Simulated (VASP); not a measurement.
# Zn18HS17 (a cell with a defect) in VASP: single point with PBE

Aim: the single point of Zn18HS17 (a cell with a defect) with PBE.

All numbers are computed with VASP 6.6.1; they aren't measurements. Logs are shortened: lines on timing, memory, paths and dates and some standing lists are left out, and cuts for length are marked.

**1. The cell of the first run**

The cell holds a defect, 36 atoms: a = 6.603 Å, b = 6.603 Å, c = 18.690 Å, α = 90.00°, β = 90.00°, γ = 120.00°.

**2. Single point, PBE**

File INCAR:

```
PREC     = Accurate       # precision mode
ENCUT    = 520            # plane-wave cutoff, eV
EDIFF    = 1E-6           # SCF threshold, eV
ISMEAR   = -1             # smearing method
SIGMA    = 0.01           # smearing width, eV
LREAL    = Auto         
LASPH    = T              # aspherical terms in the spheres
NELM     = 100            # most SCF steps
ALGO     = Normal         # electronic algorithm
ISIF     = 2              # what is computed and relaxed
LWAVE    = F              # write WAVECAR
LCHARG   = F              # write CHGCAR
GGA      = PE             # functional
NELECT   = 318.0        
NBANDS   = 184            # bands
```

File KPOINTS:

```
regular mesh
0
Gamma
  3 3 1
```

File POSCAR:

```
Zn18HS17
1.0
    5.7180000000      3.3012888392      0.0000000000
   -5.7180000000      3.3012888392      0.0000000000
    0.0000000000      0.0000000000     18.6899900000
Zn S H
18 17 1
Direct
   -0.0039224637     -0.0039224637     -0.0032258328
    0.3333333333      0.6705891303     -0.0032258328
    0.6705891303      0.3333333333     -0.0032258328
   -0.0006273247     -0.0006273247      0.5015664144
    0.3333333333      0.6672939913      0.5015664144
    0.6672939913      0.3333333333      0.5015664144
    0.3333333333      0.3333333333      0.1381054421
    0.6666666667      0.0000000000      0.1682407676
    0.0000000000      0.6666666667      0.1682407676
    0.3333333333      1.0007968034      0.6668966545
    0.6658698633      0.6658698633      0.6668966545
    0.0007968034      0.3333333333      0.6668966545
    0.3333333333      1.0159683018      0.3359402289
    0.6506983649      0.6506983649      0.3359402289
    0.0159683018      0.3333333333      0.3359402289
    0.3333333333      0.3333333333      0.8326385142
    0.6666666667      0.0000000000      0.8310365495
    0.0000000000      0.6666666667      0.8310365495
   -0.0061218600     -0.0061218600      0.1252788675
    0.3333333333      0.6727885267      0.1252788675
    0.6727885267      0.3333333333      0.1252788675
   -0.0009523610     -0.0009523610      0.6251086792
    0.3333333333      0.6676190277      0.6251086792
    0.6676190277      0.3333333333      0.6251086792
    0.6666666667      0.0000000000      0.2928122501
    0.0000000000      0.6666666667      0.2928122501
    0.3333333333      1.0009752433      0.7916254416
    0.6656914234      0.6656914234      0.7916254416
    0.0009752433      0.3333333333      0.7916254416
    0.3333333333      1.0026706752      0.4581546351
    0.6639959915      0.6639959915      0.4581546351
    0.0026706752      0.3333333333      0.4581546351
    0.3333333333      0.3333333333      0.9597924484
    0.6666666667      0.0000000000      0.9571259260
    0.0000000000      0.6666666667      0.9571259260
    0.3333333333      0.3333333333      0.3169973433
```

Potentials or basis: VASP PAW PBE potentials, release 64 (Zn, S, H).

Run with:

```bash
$ cat potpaw_PBE.64/Zn/POTCAR potpaw_PBE.64/S/POTCAR potpaw_PBE.64/H/POTCAR > POTCAR
$ mpirun -np 1 vasp_std > vasp.out
```

OUTCAR:

```text
PREC = Accurate
   ENCUT = 520
   EDIFF = 1E-6
   ISMEAR = -1
   LREAL = Auto
   LASPH = T
   NELM = 100
   ISIF = 2
   GGA = PE
   NELECT = 318.0

 ion  position               nearest neighbor table
   1  0.996  0.996  0.997-  34 2.31  35 2.31  33 2.33  19 2.40
   2  0.333  0.671  0.997-  35 2.31  34 2.31  33 2.33  20 2.40
   3  0.671  0.333  0.997-  34 2.31  35 2.31  33 2.33  21 2.40
   4  0.999  0.999  0.502-  22 2.31  30 2.34  32 2.34  31 2.36
   5  0.333  0.667  0.502-  23 2.31  32 2.34  31 2.34  30 2.36
   6  0.667  0.333  0.502-  24 2.31  30 2.34  31 2.34  32 2.36
   7  0.333  0.333  0.138-  19 2.25  20 2.25  21 2.25
   8  0.667  0.000  0.168-  21 2.32  19 2.32  20 2.32  25 2.33
   9  0.000  0.667  0.168-  20 2.32  19 2.32  21 2.32  26 2.33
  10  0.333  0.001  0.667-  27 2.33  23 2.33  22 2.34  24 2.34
  11  0.666  0.666  0.667-  28 2.33  22 2.33  24 2.34  23 2.34
  12  0.001  0.333  0.667-  29 2.33  24 2.33  22 2.34  23 2.34
  13  0.333  0.016  0.336-  30 2.29  26 2.40  25 2.40
  14  0.651  0.651  0.336-  31 2.29  26 2.40  25 2.40
  15  0.016  0.333  0.336-  32 2.29  25 2.40  26 2.40
  16  0.333  0.333  0.833-  27 2.32  29 2.32  28 2.32  33 2.38
  17  0.667  0.000  0.831-  29 2.32  28 2.32  27 2.32  34 2.36
  18  0.000  0.667  0.831-  27 2.32  28 2.32  29 2.32  35 2.36
  19  0.994  0.994  0.125-   7 2.25   8 2.32   9 2.32   1 2.40
  20  0.333  0.673  0.125-   7 2.25   9 2.32   8 2.32   2 2.40
  21  0.673  0.333  0.125-   7 2.25   8 2.32   9 2.32   3 2.40
[... 12 lines left out ...]
  34  0.667  0.000  0.957-   1 2.31   3 2.31   2 2.31  17 2.36
  35  0.000  0.667  0.957-   1 2.31   2 2.31   3 2.31  18 2.36
  36  0.333  0.333  0.317-

  LATTYP: Found a hexagonal cell.
 ALAT       =     6.6025776784
 C/A-ratio  =     2.8307111117

  Lattice vectors:

 A1 = (   5.7180000000,   3.3012888392,   0.0000000000)
 A2 = (  -5.7180000000,   3.3012888392,   0.0000000000)
 A3 = (   0.0000000000,   0.0000000000,  18.6899900000)

Analysis of symmetry for initial positions (statically):
=====================================================================
 Subroutine PRICEL returns:
 Original cell was already a primitive cell.

 Routine SETGRP: Setting up the symmetry group for a
 hexagonal supercell.

 Subroutine GETGRP returns: Found  6 space group operations
 (whereof  2 operations were pure point group operations)
 out of a pool of 24 trial point group operations.

The static configuration has the point symmetry C_1h.
 The point group associated with its full space group is C_3v.

Analysis of symmetry for dynamics (positions and initial velocities):
=====================================================================
[... 164 lines left out ...]
   ISYM   =      2    0-nonsym 1-usesym 2-fastsym
   POTIM  = 0.5000    time-step for ionic-motion
   TEBEG  =    0.0;   TEEND  =   0.0 temperature during run
   PSTRESS=    0.0 pullay stress
   NELECT =     318.0000    total number of electrons
   NUPDOWN=      -1.0000    fix difference up-down
   EMIN   =  10.00;   EMAX   =-10.00  energy-range for DOS
   EFERMI =   0.00;   METHOD = LEGACY
   ISMEAR =    -1;   SIGMA  =   0.01  broadening in eV -4-tet -1-fermi 0-gaus
   EFERMI_NEDOS =   21; number of points for ismear=-14 and -15
   IALGO  =     38    algorithm
   IMIX   =      4    mixing-type and parameters
     AMIX     =   0.40;   BMIX     =  1.00
     AMIX_MAG =   1.60;   BMIX_MAG =  1.00
  volume/ion in A,a.u.               =      19.60       132.27
  Fermi-wavevector in a.u.,A,eV,Ry     =   1.255148  2.371886 21.434573  1.575397
  Thomas-Fermi vector in A             =   2.388919
   LORBIT       =      0    0 simple, 1 ext, 2 COOP (PROOUT), +10 PAW based schemes
   GGA     = PE    functional components
   LHFCALC =     F    Hartree Fock is set to
   AEXX    =    0.0000 exact exchange contribution
   IVDW    =     0    specifies the selected vdW correction
   LEPSILON=     F    determine dielectric tensor
   LRPA    =     F    only Hartree local field effects (RPA)
 non-spin polarized calculation
  energy-cutoff  :      520.00
  volume of cell :      705.61
 maximum number of plane-waves:     19101
 NGX is ok and might be reduce to    50

 number of electron     318.0000040 magnetization

 Free energy of the ion-electron system (eV)
  ---------------------------------------------------
  ext. energy  EPLUGINS =         0.00000000
  ---------------------------------------------------
  free energy    TOTEN  =      -122.29569161 eV

  energy without entropy =     -122.29569161  energy(sigma->0) =     -122.29569161

 E-fermi :   2.4022     XC(G=0):  -9.5155

 val. band max:        2.1144403968   @ k =   0.0000   0.0000   0.0000
 cond. band min:       3.9221352882   @ k =   0.3333   0.0000   0.0000
 fundamental gap:      1.8076948913
 Fermi energy:         2.4022234060

 k-point     1 :       0.0000    0.0000    0.0000
  band No.  band energies     occupation
      1     -11.3331      2.00000
      2     -11.0582      2.00000
      3     -10.8899      2.00000
      4     -10.6199      2.00000
      5     -10.4998      2.00000
      6     -10.3841      2.00000
[... 511 lines left out ...]
    170       6.1469      0.00000
    171       6.1469      0.00000
 [bands above 171 left out]

------------------------ aborting loop because EDIFF is reached ----------------------------------------

  FORCE on cell =-STRESS in cart. coord.  units (eV):
  Direction    XX          YY          ZZ          XY          YZ          ZX
  --------------------------------------------------------------------------------------
  -------------------------------------------------------------------------------------
  Total       -1.6909636     -1.6909636      2.3306413      0.0000000      0.0000000      0.0000000
  in kB       -3.8395304     -3.8395304      5.2919932      0.0000000      0.0000000      0.0000000
  external PRESSURE =      -0.7956892 kB  Pullay stress =       0.0000000 kB

 VOLUME and BASIS-vectors are now :
 -----------------------------------------------------------------------------
  energy-cutoff  :      520.00
  volume of cell :      705.61
      direct lattice vectors                 reciprocal lattice vectors
     5.718000000  3.301288839  0.000000000     0.087443162  0.151455999  0.000000000
    -5.718000000  3.301288839  0.000000000    -0.087443162  0.151455999  0.000000000
     0.000000000  0.000000000 18.689990000     0.000000000  0.000000000  0.053504577

 POSITION                                       TOTAL-FORCE (eV/Angst)
 -----------------------------------------------------------------------------------
      0.00000      6.57668     18.62970         0.000000      0.003217      0.012223
     -1.92843      3.31424     18.62970         0.002786     -0.001609      0.012223
      1.92843      3.31424     18.62970        -0.002786     -0.001609      0.012223
      0.00000      6.59844      9.37427         0.000000     -0.008189     -0.005084
     -1.90959      3.30336      9.37427        -0.007092      0.004095     -0.005084
      1.90959      3.30336      9.37427         0.007092      0.004095     -0.005084
[... 28 lines left out ...]
     -3.81200      2.20086     17.88867         0.000000     -0.000000      0.001109
      0.00000      2.20086      5.92468         0.000000     -0.000000     -0.003273
 -----------------------------------------------------------------------------------
    total drift:                                0.000000     -0.000248     -0.000449

  FREE ENERGIE OF THE ION-ELECTRON SYSTEM (eV)
  ---------------------------------------------------
  free  energy   TOTEN  =      -122.2956916131 eV

  energy  without entropy=     -122.2956916131  energy(sigma->0) =     -122.29569161
```

OSZICAR:

```text
N       E                     dE             d eps       ncg     rms          rms(c)
DAV:   1     0.321088160039E+04    0.32109E+04   -0.13882E+05  1104   0.209E+03
DAV:   2     0.513446511641E+03   -0.26974E+04   -0.26189E+04  1104   0.536E+02
DAV:   3    -0.710733951756E+02   -0.58452E+03   -0.55869E+03  1176   0.204E+02
DAV:   4    -0.128184074927E+03   -0.57111E+02   -0.56565E+02  1240   0.640E+01
DAV:   5    -0.129960436973E+03   -0.17764E+01   -0.17655E+01  1232   0.113E+01    0.294E+01
DAV:   6    -0.121947192491E+03    0.80132E+01   -0.14995E+01  1544   0.473E+01    0.219E+01
DAV:   7    -0.123253314751E+03   -0.13061E+01   -0.36624E+01  1304   0.133E+01    0.844E+00
DAV:   8    -0.122381545245E+03    0.87177E+00   -0.46504E+00  1376   0.148E+01    0.390E+00
DAV:   9    -0.122301421287E+03    0.80124E-01   -0.11191E+00  1408   0.570E+00    0.138E+00
DAV:  10    -0.122295048194E+03    0.63731E-02   -0.10192E-01  1400   0.316E+00    0.795E-01
DAV:  11    -0.122294091840E+03    0.95635E-03   -0.24402E-02  1416   0.893E-01    0.510E-01
DAV:  12    -0.122295281834E+03   -0.11900E-02   -0.77148E-03  1424   0.575E-01    0.165E-01
DAV:  13    -0.122295626787E+03   -0.34495E-03   -0.24567E-03  1288   0.375E-01    0.960E-02
DAV:  14    -0.122295685156E+03   -0.58369E-04   -0.37410E-04  1216   0.135E-01    0.632E-02
DAV:  15    -0.122295686791E+03   -0.16349E-05   -0.18565E-04  1400   0.818E-02    0.310E-02
DAV:  16    -0.122295685935E+03    0.85559E-06   -0.63984E-05  1400   0.509E-02    0.199E-02
DAV:  17    -0.122295690851E+03   -0.49157E-05   -0.13525E-05  1264   0.200E-02    0.123E-02
DAV:  18    -0.122295691613E+03   -0.76233E-06   -0.51313E-06  1112   0.130E-02
   1 F= -.12229569E+03 E0= -.12229569E+03  d E =-.420235E-13
```

stdout:

```text
POSCAR found type information on POSCAR ZnS H
 POSCAR found :  3 types and      36 ions
 scaLAPACK will be used
 LDA part: xc-table for (Slater+PW92), standard interpolation
 POSCAR, INCAR and KPOINTS ok, starting setup
 FFT: planning ... GRIDC
 FFT: planning ... GRID_SOFT
 FFT: planning ... GRID
 WAVECAR not read
 entering main loop
 the old and the new charge density differ
 old charge density:   319.00000 new  318.00000
    0.294E+01
```

Wall time 18 min (1 thread of Intel Xeon (Emerald Rapids), shared host); peak memory 0.85 GiB.

Results:

```yaml
Free_energy: -122.2957 eV
Largest_force: 0.025 eV/Å
```

Forces in eV/Å, atoms in the order of the input:
```
Zn   0.000  0.003  0.012
Zn   0.003 -0.002  0.012
Zn  -0.003 -0.002  0.012
Zn   0.000 -0.008 -0.005
Zn  -0.007  0.004 -0.005
Zn   0.007  0.004 -0.005
Zn   0.000  0.000  0.014
Zn   0.000  0.000  0.004
Zn   0.000  0.000  0.004
Zn  -0.004  0.002  0.001
Zn   0.000 -0.005  0.001
Zn   0.004  0.002  0.001
Zn  -0.010  0.006 -0.011
Zn   0.000 -0.011 -0.011
Zn   0.010  0.006 -0.011
Zn   0.000  0.000  0.006
Zn   0.000  0.000  0.000
Zn   0.000  0.000  0.000
S    0.000 -0.013 -0.010
S   -0.011  0.006 -0.010
S    0.011  0.006 -0.010
S    0.000  0.001  0.007
S    0.001  0.000  0.007
S   -0.001  0.000  0.007
S    0.000  0.000  0.003
S    0.000  0.000  0.003
S    0.007 -0.004  0.003
S    0.000  0.008  0.003
S   -0.007 -0.004  0.003
S   -0.021  0.012 -0.001
S    0.000 -0.025 -0.001
S    0.021  0.012 -0.001
S    0.000  0.000 -0.022
S    0.000  0.000  0.001
S    0.000  0.000  0.001
H    0.000  0.000 -0.003
```

Caveat: the cell carries a net charge on a neutralising background, which shifts energy and pressure; the cell is charged against a uniform background, so pressure and absolute levels hang on convention.
